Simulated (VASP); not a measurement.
# CaI (P6/mmm) in VASP: notebook

CaI is run at these levels: PBE; tasks: relaxation of cell and atoms, single point.

Everything below comes from runs of VASP 6.6.1. Logs are shortened: lines on timing, memory, paths and dates and some standing lists are left out, and cuts for length are marked.

**1. The cell of the first run**

Symmetry: P6/mmm, No. 191, hexagonal system. The conventional cell has a = 4.048 Å, b = 4.048 Å, c = 6.099 Å, α = 90.00°, β = 90.00°, γ = 120.00°. Ca (site symmetry 6/mmm) has 2 I at 3.05 Å and 6 Ca at 4.05 Å within 4.1 Å. Within 4.1 Å of I (site symmetry 6/mmm) lie 2 Ca at 3.05 Å and 6 I at 4.05 Å.

The cell was generated, and may not be a known phase.

**2. Relaxation of cell and atoms, PBE**

INCAR reads:

```
SYSTEM = CaI
ALGO = Normal
EDIFF = 1E-7
EDIFFG = -0.04
ENCUT = 500
GGA = PE
GGA_COMPAT = .False.
IBRION = 2
ISIF = 3
ISMEAR = 0
LASPH = .True.
LCHARG = .False.
LREAL = .False.
LWAVE = .False.
NELM = 120
NELMIN = 4
NSW = 90
PREC = Accurate
SIGMA = 0.1
```

KPOINTS reads:

```
k-points
0
Gamma
  6 6 4
  0 0 0
```

POSCAR reads:

```
CaI
1.0
    4.0475214800      0.0000000000      0.0000000000
   -2.0237607400      3.5052564200      0.0000000000
    0.0000000000      0.0000000000      6.0989566500
Ca I
1 1
Direct
    0.0000000000      0.0000000000      0.0000000000
    0.0000000000      0.0000000000      0.5000000000
```

Potentials or basis: VASP PAW PBE potentials, release 64 (Ca_sv, I).

The run is started by

```sh
> cat potpaw_PBE.64/Ca_sv/POTCAR potpaw_PBE.64/I/POTCAR > POTCAR
> mpirun -np 1 vasp_std > vasp.out
```

OUTCAR:

```text
SYSTEM = CaI
   EDIFF = 1E-7
   EDIFFG = -0.04
   ENCUT = 500
   GGA = PE
   IBRION = 2
   ISIF = 3
   ISMEAR = 0
   LASPH = .True.
   LREAL = .False.
   NELM = 120
   NELMIN = 4
   NSW = 90
   PREC = Accurate

 ion  position               nearest neighbor table
   1  0.000  0.000  0.000-   2 3.05   2 3.05
   2  0.000  0.000  0.500-   1 3.05   1 3.05

  LATTYP: Found a hexagonal cell.
 ALAT       =     4.0475214800
 C/A-ratio  =     1.5068373769

  Lattice vectors:

 A1 = (   4.0475214800,   0.0000000000,   0.0000000000)
 A2 = (  -2.0237607400,   3.5052564200,   0.0000000000)
 A3 = (   0.0000000000,   0.0000000000,   6.0989566500)

Analysis of symmetry for initial positions (statically):
=====================================================================
 Subroutine PRICEL returns:
 Original cell was already a primitive cell.

 Routine SETGRP: Setting up the symmetry group for a
 hexagonal supercell.

 Subroutine GETGRP returns: Found 24 space group operations
 (whereof 24 operations were pure point group operations)
 out of a pool of 24 trial point group operations.

The static configuration has the point symmetry D_6h.

Analysis of symmetry for dynamics (positions and initial velocities):
=====================================================================
 Subroutine PRICEL returns:
 Original cell was already a primitive cell.

 Routine SETGRP: Setting up the symmetry group for a
 hexagonal supercell.

 Subroutine GETGRP returns: Found 24 space group operations
 (whereof 24 operations were pure point group operations)
 out of a pool of 24 trial point group operations.

The dynamic configuration has the point symmetry D_6h.

 Subroutine INISYM returns: Found 24 space group operations
 (whereof 24 operations are pure point group operations),
 and found     1 'primitive' translations

----------------------------------------------------------------------------------------

                                     Primitive cell

  volume of cell :      86.5296

  direct lattice vectors                    reciprocal lattice vectors
     4.047521480  0.000000000  0.000000000     0.247064779  0.142642917  0.000000000
    -2.023760740  3.505256420  0.000000000     0.000000000  0.285285834  0.000000000
     0.000000000  0.000000000  6.098956650     0.000000000  0.000000000  0.163962471

[... 70 lines left out ...]
   PREC   = accura    normal or accurate (medium, high low for compatibility)
   ISTART =      0    job   : 0-new  1-cont  2-samecut
   ICHARG =      2    charge: 1-file 2-atom 10-const
   ISPIN  =      1    spin polarized calculation?
   LNONCOLLINEAR =      F non collinear calculations
   LSORBIT =      F    spin-orbit coupling
   LASPH  =      T    aspherical Exc in radial PAW
   ENCUT  =  500.0 eV  36.75 Ry    6.06 a.u.   7.38  7.38 11.12*2*pi/ulx,y,z
   NELM   =    120;   NELMIN=  4; NELMDL= -5     # of ELM steps
   EDIFF  = 0.1E-06   stopping-criterion for ELM
   LREAL  =      F    real-space projection
   EDIFFG = -.4E-01   stopping-criterion for IOM
   NSW    =     90    number of steps for IOM
   IBRION =      2    ionic relax: 0-MD 1-quasi-New 2-CG
   NFREE  =      1    steps in history (QN), initial steepest desc. (CG)
   ISIF   =      3    stress and relaxation
   ISYM   =      2    0-nonsym 1-usesym 2-fastsym
   POTIM  = 0.5000    time-step for ionic-motion
   TEBEG  =    0.0;   TEEND  =   0.0 temperature during run
   PSTRESS=    0.0 pullay stress
   NELECT =      17.0000    total number of electrons
   NUPDOWN=      -1.0000    fix difference up-down
   EMIN   =  10.00;   EMAX   =-10.00  energy-range for DOS
   EFERMI =   0.00;   METHOD = LEGACY
   ISMEAR =     0;   SIGMA  =   0.10  broadening in eV -4-tet -1-fermi 0-gaus
   EFERMI_NEDOS =   21; number of points for ismear=-14 and -15
   IALGO  =     38    algorithm
   IMIX   =      4    mixing-type and parameters
     AMIX     =   0.40;   BMIX     =  1.00
     AMIX_MAG =   1.60;   BMIX_MAG =  1.00
  volume/ion in A,a.u.               =      43.26       291.97
  Fermi-wavevector in a.u.,A,eV,Ry     =   0.951706  1.798464 12.323409  0.905745
  Thomas-Fermi vector in A             =   2.080201
   LORBIT       =      0    0 simple, 1 ext, 2 COOP (PROOUT), +10 PAW based schemes
   GGA     = PE    functional components
   LHFCALC =     F    Hartree Fock is set to
   AEXX    =    0.0000 exact exchange contribution
   IVDW    =     0    specifies the selected vdW correction
   LEPSILON=     F    determine dielectric tensor
   LRPA    =     F    only Hartree local field effects (RPA)
 conjugate gradient relaxation of ions
 non-spin polarized calculation
 Gauss-broadening in eV      SIGMA  =   0.10
  energy-cutoff  :      500.00
  volume of cell :       86.53
 maximum number of plane-waves:      2225
 NGX is ok and might be reduce to    30

--------------------------------------- Ionic step        1  -------------------------------------------

 number of electron      17.0000000 magnetization

 Free energy of the ion-electron system (eV)
  ---------------------------------------------------
  ext. energy  EPLUGINS =         0.00000000
  ---------------------------------------------------
  free energy    TOTEN  =        -4.75319252 eV

  energy without entropy =       -4.74781196  energy(sigma->0) =       -4.75050224

------------------------ aborting loop because EDIFF is reached ----------------------------------------

  FORCE on cell =-STRESS in cart. coord.  units (eV):
  Direction    XX          YY          ZZ          XY          YZ          ZX
  --------------------------------------------------------------------------------------
  -------------------------------------------------------------------------------------
  Total        1.5674893      1.5674893     -1.5144598      0.0000000      0.0000000      0.0000000
  in kB       29.0235582     29.0235581    -28.0416677      0.0000000      0.0000000      0.0000000
  external PRESSURE =      10.0018162 kB  Pullay stress =       0.0000000 kB
[... 203 lines left out ...]
--------------------------------------- Ionic step        7  -------------------------------------------

 number of electron      17.0000002 magnetization

 Free energy of the ion-electron system (eV)
  ---------------------------------------------------
  ext. energy  EPLUGINS =         0.00000000
  ---------------------------------------------------
  free energy    TOTEN  =        -4.89433774 eV

  energy without entropy =       -4.88870805  energy(sigma->0) =       -4.89152290

 E-fermi :   1.9180     XC(G=0):  -7.0882

 val. band max:        1.8678796782   @ k =   0.3333  -0.0000   0.2500
 cond. band min:       2.2910197539   @ k =   0.3333   0.1667   0.5000
 fundamental gap:      0.4231400756
 Fermi energy:         1.9179617929

 k-point     1 :       0.0000    0.0000    0.0000
  band No.  band energies     occupation
      1     -40.5269      2.00000
      2     -21.5496      2.00000
      3     -21.5496      2.00000
      4     -21.4351      2.00000
      5     -11.0921      2.00000
      6      -1.7047      2.00000
      7       0.1795      2.00000
      8       0.1795      2.00000
      9       0.3811      2.00000
     10       4.0158      0.00000
     11       4.0158      0.00000
     12       4.5532      0.00000
[... 327 lines left out ...]
  FREE ENERGIE OF THE ION-ELECTRON SYSTEM (eV)
  ---------------------------------------------------
  free  energy   TOTEN  =        -4.8943377448 eV

  energy  without entropy=       -4.8887080498  energy(sigma->0) =       -4.89152290

 reached required accuracy - stopping structural energy minimisation
```

It took 2.4 min on 1 thread of Intel Xeon 8481C, shared host; peak memory 0.22 GiB.

What came out:

* Free energy: -4.8943 eV
* Relaxed volume: 50.63 Å³/atom
* Relaxed cell: a = 4.427 Å, b = 4.427 Å, c = 5.966 Å, α = 90.00°, β = 90.00°, γ = 120.00°
* Space group after relaxing (to 0.1 Å): P6/mmm (No. 191)
* Energy gained by relaxing: 70.6 meV/atom
* Ionic steps: 7
* Pressure after relaxing: 0.0 GPa
* Band gap on the k mesh: zero (an odd number of electrons rules out a gap without spin polarisation)

The path:
```tsv
step	energy change (eV)	largest force (eV/Å)	pressure (GPa)	volume (Å³)
1	0.0000	0.0000	1.00	86.53
2	-0.0958	0.0000	1.52	89.79
3	-0.0965	0.0000	1.65	90.22
4	-0.1383	0.0000	0.24	98.18
5	-0.1401	0.0000	-0.09	100.64
6	-0.1401	0.0000	-0.06	100.43
7	-0.1411	0.0000	0.02	101.26
```

Final structure:
```
Ca I
1.0
     4.42718    0.00000    0.00000
    -2.21359    3.83405    0.00000
     0.00000    0.00000    5.96580
Ca I
1 1
Cartesian
  0.0000 0.0000 5.9658
  2.2136 3.8340 2.9829
```

Caveat: the volume moved by over 15 % at a fixed basis, so the end points are rough; spin-orbit coupling is left out, which moves the levels of the heavy elements; an odd number of electrons without spin polarisation forces a metal; a magnetic or distorted state may lie lower.

**3. Single point, PBE**

This run uses another cell than the first one, of 49.01 Å³/atom.

INCAR reads:

```
PREC = Accurate
ENCUT = 500
EDIFF = 1E-6
ISMEAR = 0
SIGMA = 0.1
LREAL = False
LASPH = True
NELM = 120
ALGO = Normal
ISIF = 2
LWAVE = False
LCHARG = False
GGA = PE
NBANDS = 16
GGA_COMPAT = False
```

KPOINTS reads:

```
regular mesh
0
Gamma
  6 6 4
```

POSCAR reads:

```
CaI
1.0
    4.3588334650      0.0000000000      0.0000000000
   -2.1794167325      3.7748605116      0.0000000000
    0.0000000000      0.0000000000      5.9572301676
Ca I
1 1
Direct
    0.0000000000      0.0000000000      0.0000000000
    0.0000000000      0.0000000000      0.5000000000
```

Potentials or basis: VASP PAW PBE potentials, release 64 (Ca_sv, I).

The run is started by

```sh
> cat potpaw_PBE.64/Ca_sv/POTCAR potpaw_PBE.64/I/POTCAR > POTCAR
> mpirun -np 1 vasp_std > vasp.out
```

It took 15 s on 1 thread of Intel Xeon 8481C, shared host; peak memory 0.22 GiB.

Results (log left out):

* Free energy: -4.8924 eV
* Pressure: 0.3 GPa
* Band gap on the k mesh: zero (an odd number of electrons rules out a gap without spin polarisation)

Stress tensor (GPa, compression positive):
```
0.32 0.00 0.00
0.00 0.32 0.00
0.00 0.00 0.18
```

Levels at points of the mesh, in eV from the Fermi level:
```
           k point  band 7  band 8  band 9  band 10  band 11  band 12
(0.00, 0.00, 0.00)   -1.61   -1.61   -1.58     2.15     2.15     2.69
(0.50, 0.00, 0.00)   -3.16   -2.05    0.40     1.24     1.69     2.44
(0.00, 0.00, 0.50)   -1.74   -1.74   -0.81     2.18     2.18     2.90
(0.50, 0.00, 0.50)   -3.60   -2.16    0.62     0.65     2.65     3.22
```

Caveat: spin-orbit coupling is left out, which moves the levels of the heavy elements; an odd number of electrons without spin polarisation forces a metal; a magnetic or distorted state may lie lower.

The gap in the log of VASP goes by the Fermi energy; the results here count the filled bands.